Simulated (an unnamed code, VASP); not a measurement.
TaN: VASP beside the unnamed code

The input POSCAR:

```
TaN
1.0
    0.0000000000      2.2113230000      2.2113230000
    2.2113230000      0.0000000000      2.2113230000
    2.2113230000      2.2113230000      0.0000000000
Ta N
1 1
Direct
    0.5000000000      0.5000000000      0.5000000000
    0.0000000000      0.0000000000      0.0000000000
```

File INCAR.step1:

```
SYSTEM = TaN
PREC = Accurate ; ENCUT = 1460
ISMEAR = -1 ; SIGMA = 0.05
LREAL = .False. ; LASPH = .True.
NELM = 200 ; LMAXMIX = 4
LDAU = .True. ; LDAUTYPE = 2
LDAUL = 2 -1 ; LDAUU = 4 0
LDAUJ = 0 0 ; NBANDS = 16
GGA = PE ; ALGO = Normal
EDIFF = 1E-5 ; LWAVE = .True.
LCHARG = .False. ; GGA_COMPAT = .False.
```

INCAR.step2

```
SYSTEM = TaN
PREC = Accurate ; ENCUT = 1460
EDIFF = 1E-6 ; ISMEAR = -1
SIGMA = 0.05 ; LREAL = .False.
LASPH = .True. ; NELM = 200
ALGO = Normal ; ISIF = 2
LWAVE = .False. ; LCHARG = .False.
LMAXMIX = 4 ; LDAU = .True.
LDAUTYPE = 2 ; LDAUL = 2 -1
LDAUU = 4 0 ; LDAUJ = 0 0
LDAUPRINT = 1 ; METAGGA = R2SCAN
LMIXTAU = .True. ; NBANDS = 16
ISTART = 1 ; GGA_COMPAT = .False.
```

The input KPOINTS:

```
Automatic mesh
0
Gamma
  10 10 10
  0 0 0
```

File input.yaml:

```yaml
crystal:
  lattice:
    - [0.0, 2.211323, 2.211323]
    - [2.211323, 0.0, 2.211323]
    - [2.211323, 2.211323, 0.0]
  atoms:
    - { symbol: Ta, position: [0.5, 0.5, 0.5] }
    - { symbol: "N", position: [0.0, 0.0, 0.0] }
hamiltonian:
  xc: r2scan
  pseudopotentials: { kind: paw }
  hubbard: { sites: [{ species: Ta, l: d, u_eff: 4.0 }] }
kpoints:
  mp_grid: { grid: [10, 10, 10] }
scf:
  occupations: { method: fermi_dirac, width: 0.05 }
  n_extra_bands: 6
output:
  forces: true
  stress: true
  eigenvalues: true
  dos: { projected: true, de: 0.05, nscf_kmesh: { grid: [15, 15, 15] } }
```

Alike in both runs: functional r2SCAN; k mesh 10 × 10 × 10; occupations fermi-dirac, width 0.05 eV; no spin polarisation; Hubbard terms Ta d U = 4.0 eV.

|  | VASP | unnamed code |
| --- | --- | --- |
| version | VASP 6.6.1 | unnamed code |
| potentials or method | VASP PAW PBE potentials, release 64 (Ta_sv_GW, N_h) | unnamed-code PAW |
| plane-wave cutoff (eV) | 1460 | 500 |
| valence electrons in the cell | 18 | 18 |
| task | single point | projected density of states |

The unnamed code gave:

```
gap on the k mesh at the Fermi level (eV) : none
pressure (GPa)                            : -2.4
```

Question: Which values does VASP return?

Answer: gap on the k mesh at the Fermi level (eV): none; pressure (GPa): 5.5.

VASP's potentials were made for PBE, not for r2SCAN. The programs project onto different local orbitals, so the same U acts differently, and such runs can settle in different states. A gap of «none» marks a metal or a gap that the smearing closes.

Spin-orbit coupling is off throughout.

Time and hardware:

|  | VASP | unnamed code |
| --- | --- | --- |
| wall time | not given | 2.9 s |
| run on | 1 core | 2 threads |
| processor | Intel Xeon Platinum 8488C (Sapphire Rapids) | Intel Xeon Platinum 8375C (Ice Lake) |
| launch command | `mpirun -np 1 vasp_std > vasp.out` | `dft run input.yaml --threads 2 --pin off --max-ram 5632MiB --backend cpu --events-out ev --progress --plain --runs-dir out` |

Each run was timed once on a shared host, so it is rough. A run may also have computed things that aren't shown. The unnamed code was a development build.
